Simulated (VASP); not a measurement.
# TePb (Fm-3m) in VASP: notebook

The runs below take TePb through relaxation of cell and atoms, single point, with PBE+D3(BJ).

All numbers are computed with VASP 6.6.1; they aren't measurements. Logs are shortened: lines on timing, memory, paths and dates and some standing lists are left out, and cuts for length are marked.

### Step 1. The cell of the first run

Symmetry: Fm-3m, No. 225, cubic system. Conventional cell: a = 6.440 Å, b = 6.440 Å, c = 6.440 Å, α = 90.00°, β = 90.00°, γ = 90.00°. Within 4.2 Å of Pb (site symmetry m-3m) lie 6 Te at 3.22 Å. Within 4.2 Å of Te (site symmetry m-3m) lie 6 Pb at 3.22 Å.

### Step 2. Relaxation of cell and atoms, PBE+D3(BJ)

Contents of INCAR:

```
PREC = Accurate ; ENCUT = 500
EDIFF = 1E-7 ; ISMEAR = 0
SIGMA = 0.02 ; LREAL = False
LASPH = True ; NELM = 120
ALGO = Normal ; ISIF = 3
LWAVE = False ; LCHARG = False
GGA = PE ; IVDW = 12
IBRION = 2 ; NSW = 100
EDIFFG = -0.002 ; GGA_COMPAT = False
NELMIN = 4
```

Contents of KPOINTS:

```
Automatic mesh
0
Gamma
  8 8 8
```

Contents of POSCAR:

```
TePb
1.0
    0.0000000000      3.2200000000      3.2200000000
    3.2200000000      0.0000000000      3.2200000000
    3.2200000000      3.2200000000      0.0000000000
Pb Te
1 1
Direct
    0.0000000000      0.0000000000      0.0000000000
    0.5000000000      0.5000000000      0.5000000000
```

Potentials or basis: VASP PAW PBE potentials, release 64 (Pb_d, Te).

Started as:

```console
$ cat potpaw_PBE.64/Pb_d/POTCAR potpaw_PBE.64/Te/POTCAR > POTCAR
$ mpirun -np 1 vasp_std > vasp.out
```

OUTCAR:

```text
PREC = Accurate
   ENCUT = 500
   EDIFF = 1E-7
   ISMEAR = 0
   LREAL = False
   LASPH = True
   NELM = 120
   ISIF = 3
   GGA = PE
   IVDW = 12
   IBRION = 2
   NSW = 100
   EDIFFG = -0.002
   NELMIN = 4
 IVDW          = 12

 ion  position               nearest neighbor table
   1  0.000  0.000  0.000-   2 3.22   2 3.22   2 3.22   2 3.22   2 3.22   2 3.22
   2  0.500  0.500  0.500-   1 3.22   1 3.22   1 3.22   1 3.22   1 3.22   1 3.22

  LATTYP: Found a face centered cubic cell.
 ALAT       =     6.4400000000

  Lattice vectors:

 A1 = (   0.0000000000,   3.2200000000,   3.2200000000)
 A2 = (   3.2200000000,   0.0000000000,   3.2200000000)
 A3 = (   3.2200000000,   3.2200000000,   0.0000000000)

Analysis of symmetry for initial positions (statically):
=====================================================================
 Subroutine PRICEL returns:
 Original cell was already a primitive cell.

 Routine SETGRP: Setting up the symmetry group for a
 face centered cubic supercell.

 Subroutine GETGRP returns: Found 48 space group operations
 (whereof 48 operations were pure point group operations)
 out of a pool of 48 trial point group operations.

The static configuration has the point symmetry O_h .

Analysis of symmetry for dynamics (positions and initial velocities):
=====================================================================
 Subroutine PRICEL returns:
 Original cell was already a primitive cell.

 Routine SETGRP: Setting up the symmetry group for a
 face centered cubic supercell.

 Subroutine GETGRP returns: Found 48 space group operations
 (whereof 48 operations were pure point group operations)
 out of a pool of 48 trial point group operations.

The dynamic configuration has the point symmetry O_h .

 Subroutine INISYM returns: Found 48 space group operations
 (whereof 48 operations are pure point group operations),
 and found     1 'primitive' translations

----------------------------------------------------------------------------------------

                                     Primitive cell

  volume of cell :      66.7725

  direct lattice vectors                    reciprocal lattice vectors
     0.000000000  3.220000000  3.220000000    -0.155279503  0.155279503  0.155279503
     3.220000000  0.000000000  3.220000000     0.155279503 -0.155279503  0.155279503
     3.220000000  3.220000000  0.000000000     0.155279503  0.155279503 -0.155279503

  length of vectors
     4.553767671  4.553767671  4.553767671     0.268951989  0.268951989  0.268951989

  position of ions in fractional coordinates (direct lattice)
     0.000000000  0.000000000  0.000000000
     0.500000000  0.500000000  0.500000000

  ion indices of the primitive-cell ions
   primitive index   ion index
                 1           1
                 2           2

----------------------------------------------------------------------------------------

 KPOINTS: Automatic mesh

Automatic generation of k-mesh.
 Grid dimensions read from file:
 generate k-points for:    8    8    8

 Generating k-lattice:

  Cartesian coordinates                     Fractional coordinates (reciprocal lattice)
    -0.019409938  0.019409938  0.019409938     0.125000000  0.000000000  0.000000000
     0.019409938 -0.019409938  0.019409938     0.000000000  0.125000000  0.000000000
     0.019409938  0.019409938 -0.019409938     0.000000000  0.000000000  0.125000000

  Length of vectors
     0.033618999  0.033618999  0.033618999

  Shift w.r.t. Gamma in fractional coordinates (k-lattice)
     0.000000000  0.000000000  0.000000000

 Subroutine IBZKPT returns following result:
 ===========================================

 Found     29 irreducible k-points:

 Following reciprocal coordinates:
            Coordinates               Weight
  0.000000  0.000000  0.000000      1.000000
  0.125000  0.000000  0.000000      8.000000
  0.250000  0.000000  0.000000      8.000000
  0.375000  0.000000  0.000000      8.000000
  0.500000  0.000000  0.000000      4.000000
  0.125000  0.125000  0.000000      6.000000
[... 16 lines left out ...]
  0.500000  0.250000  0.125000     48.000000
 -0.375000  0.250000  0.125000     24.000000
 [... further k-points ...]
   k-points           NKPTS =     29   k-points in BZ     NKDIM =     29   number of bands    NBANDS=     14
   number of dos      NEDOS =    301   number of ions     NIONS =      2
   total plane-waves  NPLWV =  46656
   dimension x,y,z NGX =    36 NGY =   36 NGZ =   36
   dimension x,y,z NGXF=    72 NGYF=   72 NGZF=   72
   ions per type =               1   1
   NGX,Y,Z   is equivalent  to a cutoff of  13.14, 13.14, 13.14 a.u.
   NGXF,Y,Z  is equivalent  to a cutoff of  26.29, 26.29, 26.29 a.u.
 SYSTEM =  unknown system
   PREC   = accura    normal or accurate (medium, high low for compatibility)
   ISTART =      0    job   : 0-new  1-cont  2-samecut
   ICHARG =      2    charge: 1-file 2-atom 10-const
   ISPIN  =      1    spin polarized calculation?
   LNONCOLLINEAR =      F non collinear calculations
   LSORBIT =      F    spin-orbit coupling
   LASPH  =      T    aspherical Exc in radial PAW
   ENCUT  =  500.0 eV  36.75 Ry    6.06 a.u.   8.30  8.30  8.30*2*pi/ulx,y,z
   NELM   =    120;   NELMIN=  4; NELMDL= -5     # of ELM steps
   EDIFF  = 0.1E-06   stopping-criterion for ELM
   LREAL  =      F    real-space projection
   EDIFFG = -.2E-02   stopping-criterion for IOM
   NSW    =    100    number of steps for IOM
   IBRION =      2    ionic relax: 0-MD 1-quasi-New 2-CG
   NFREE  =      1    steps in history (QN), initial steepest desc. (CG)
   ISIF   =      3    stress and relaxation
   ISYM   =      2    0-nonsym 1-usesym 2-fastsym
   POTIM  = 0.5000    time-step for ionic-motion
   TEBEG  =    0.0;   TEEND  =   0.0 temperature during run
   PSTRESS=    0.0 pullay stress
   NELECT =      20.0000    total number of electrons
   NUPDOWN=      -1.0000    fix difference up-down
   EMIN   =  10.00;   EMAX   =-10.00  energy-range for DOS
   EFERMI =   0.00;   METHOD = LEGACY
   ISMEAR =     0;   SIGMA  =   0.02  broadening in eV -4-tet -1-fermi 0-gaus
   EFERMI_NEDOS =   21; number of points for ismear=-14 and -15
   IALGO  =     38    algorithm
   IMIX   =      4    mixing-type and parameters
     AMIX     =   0.40;   BMIX     =  1.00
     AMIX_MAG =   1.60;   BMIX_MAG =  1.00
  volume/ion in A,a.u.               =      33.39       225.30
  Fermi-wavevector in a.u.,A,eV,Ry     =   1.095348  2.069908 16.324109  1.199788
  Thomas-Fermi vector in A             =   2.231670
   LORBIT       =      0    0 simple, 1 ext, 2 COOP (PROOUT), +10 PAW based schemes
   GGA     = PE    functional components
   LHFCALC =     F    Hartree Fock is set to
   AEXX    =    0.0000 exact exchange contribution
   IVDW    =    12    specifies the selected vdW correction
   LEPSILON=     F    determine dielectric tensor
   LRPA    =     F    only Hartree local field effects (RPA)
 conjugate gradient relaxation of ions
 non-spin polarized calculation
 Gauss-broadening in eV      SIGMA  =   0.02
  energy-cutoff  :      500.00
  volume of cell :       66.77
 maximum number of plane-waves:      1719
 NGX is ok and might be reduce to    36

--------------------------------------- Ionic step        1  -------------------------------------------

 number of electron      20.0000001 magnetization

 Free energy of the ion-electron system (eV)
  ---------------------------------------------------
  ext. energy  EPLUGINS =         0.00000000
  ---------------------------------------------------
  free energy    TOTEN  =        -7.49107694 eV

  energy without entropy =       -7.49107694  energy(sigma->0) =       -7.49107694

------------------------ aborting loop because EDIFF is reached ----------------------------------------

 Edisp (eV)   -0.81325

 E8    (eV) :    -0.3940

  FORCE on cell =-STRESS in cart. coord.  units (eV):
  Direction    XX          YY          ZZ          XY          YZ          ZX
  --------------------------------------------------------------------------------------
  -------------------------------------------------------------------------------------
  Total       0.24145     0.24145     0.24145     0.00000     0.00000     0.00000
  in kB       5.79354     5.79354     5.79354     0.00000     0.00000     0.00000
  external pressure =        5.79 kB  Pullay stress =        0.00 kB
[... 61 lines left out ...]
  energy  without entropy=       -8.3056873237  energy(sigma->0) =       -8.30568732

--------------------------------------- Ionic step        3  -------------------------------------------

 number of electron      20.0000003 magnetization

 Free energy of the ion-electron system (eV)
  ---------------------------------------------------
  ext. energy  EPLUGINS =         0.00000000
  ---------------------------------------------------
  free energy    TOTEN  =        -7.50342593 eV

  energy without entropy =       -7.50342593  energy(sigma->0) =       -7.50342593

 E-fermi :   5.7444     XC(G=0):  -9.2881

 val. band max:        5.5910127546   @ k =   0.5000   0.0000   0.0000
 cond. band min:       6.3317600539   @ k =   0.5000   0.0000   0.0000
 fundamental gap:      0.7407472993
 Fermi energy:         5.7444431634

 k-point     1 :       0.0000    0.0000    0.0000
  band No.  band energies     occupation
      1     -11.1275      2.00000
      2     -11.1275      2.00000
      3     -11.1185      2.00000
      4     -11.1185      2.00000
      5     -11.1185      2.00000
      6      -6.4058      2.00000
      7      -0.0110      2.00000
      8       4.2540      2.00000
      9       4.2540      2.00000
     10       4.2540      2.00000
     11       9.6655      0.00000
     12       9.6655      0.00000
     13       9.6655      0.00000
     14      11.3926      0.00000
[... 375 lines left out ...]
 k-point    24 :      -0.3750    0.2500    0.1250
  band No.  band energies     occupation
      1     -11.1560      2.00000
      2     -11.1352      2.00000
      3     -11.1124      2.00000
      4     -11.1067      2.00000
      5     -11.0987      2.00000
      6      -4.7876      2.00000
      7      -2.7211      2.00000
      8       2.8328      2.00000
      9       3.0405      2.00000
     10       5.1326      2.00000
     11       6.9300      0.00000
     12       9.1559      0.00000
     13       9.6083      0.00000
     14      12.4196      0.00000

 [... further k-points ...]

------------------------ aborting loop because EDIFF is reached ----------------------------------------

 Edisp (eV)   -0.80244

 E8    (eV) :    -0.3888

  FORCE on cell =-STRESS in cart. coord.  units (eV):
  Direction    XX          YY          ZZ          XY          YZ          ZX
  --------------------------------------------------------------------------------------
  -------------------------------------------------------------------------------------
  Total       0.00338     0.00338     0.00338    -0.00000     0.00000     0.00000
  in kB       0.07997     0.07997     0.07997    -0.00000     0.00000     0.00000
  external pressure =        0.08 kB  Pullay stress =        0.00 kB
[... 17 lines left out ...]
  FREE ENERGIE OF THE ION-ELECTRON SYSTEM (eV)
  ---------------------------------------------------
  free  energy   TOTEN  =        -8.3058664252 eV

  energy  without entropy=       -8.3058664252  energy(sigma->0) =       -8.30586643

 reached required accuracy - stopping structural energy minimisation
```

It took 53 s on 1 thread of Intel Xeon (Emerald Rapids), shared host; peak memory 0.23 GiB.

Results:

```
Free energy                           : -8.3059 eV
Relaxed volume                        : 33.82 Å³/atom
Relaxed cell                          : a = 4.573 Å, b = 4.573 Å, c = 4.573 Å, α = 60.00°, β = 60.00°, γ = 60.00°
Space group after relaxing (to 0.1 Å) : Fm-3m (No. 225)
Energy gained by relaxing             : 0.8 meV/atom
Ionic steps                           : 3
Pressure after relaxing               : 0.0 GPa
Band gap on the k mesh                : 0.74 eV
Dispersion energy per atom            : -0.401 eV
```

The path:
```
step  energy change (eV)  largest force (eV/Å)  pressure (GPa)  volume (Å³)
   1              0.0000                0.0000            0.58        66.77
   2             -0.0014                0.0000           -0.19        67.95
   3             -0.0015                0.0000            0.01        67.64
```

Final structure:
```
CELL_PARAMETERS angstrom
0.00000 3.23388 3.23388
3.23388 0.00000 3.23388
3.23388 3.23388 0.00000
ATOMIC_POSITIONS crystal
Pb 0.00000 0.00000 0.00000
Te 0.50000 0.50000 0.50000
```

Caveat: spin-orbit coupling is left out, which moves the levels of the heavy elements.

### Step 3. Single point, PBE+D3(BJ)

This run uses another cell than the first one, of 33.86 Å³/atom.

Contents of INCAR:

```
ALGO = Normal
EDIFF = 1E-6
ENCUT = 500
GGA = PE
GGA_COMPAT = False
ISIF = 2
ISMEAR = 0
IVDW = 12
LASPH = True
LCHARG = False
LREAL = False
LWAVE = False
NBANDS = 17
NELM = 120
PREC = Accurate
SIGMA = 0.02
```

Contents of KPOINTS:

```
k-points
0
Gamma
  8 8 8
```

Contents of POSCAR:

```
TePb
1.0
    0.0000000000      3.2351593544      3.2351593544
    3.2351593544      0.0000000000      3.2351593544
    3.2351593544      3.2351593544      0.0000000000
Pb Te
1 1
Direct
    0.0000000000      0.0000000000      0.0000000000
    0.5000000000      0.5000000000      0.5000000000
```

Potentials or basis: VASP PAW PBE potentials, release 64 (Pb_d, Te).

Started as:

```console
$ cat potpaw_PBE.64/Pb_d/POTCAR potpaw_PBE.64/Te/POTCAR > POTCAR
$ mpirun -np 1 vasp_std > vasp.out
```

Wall time 18 s (1 thread of Intel Xeon 8481C, shared host); peak memory 0.22 GiB.

Results (log left out):

- Free energy: -8.3061 eV
- Pressure: -0.1 GPa
- Band gap on the k mesh: 0.74 eV
- Dispersion energy per atom: -0.401 eV

Levels at points of the mesh, in eV from the valence-band top:
```tsv
k point	band 6	band 7	band 8	band 9	band 10	band 11	band 12	band 13	band 14	band 15
(0.00, 0.00, 0.00)	-11.99	-5.60	-1.33	-1.33	-1.33	4.07	4.07	4.07	5.80	5.80
(0.50, 0.00, 0.00)	-10.56	-8.57	-0.88	-0.88	0.00	0.74	1.28	1.28	8.39	9.24
(0.50, 0.50, 0.00)	-10.32	-7.29	-4.47	-2.78	-2.78	3.31	5.46	5.46	6.69	10.09
```

Caveat: spin-orbit coupling is left out, which moves the levels of the heavy elements. A k mesh can miss the band edges.
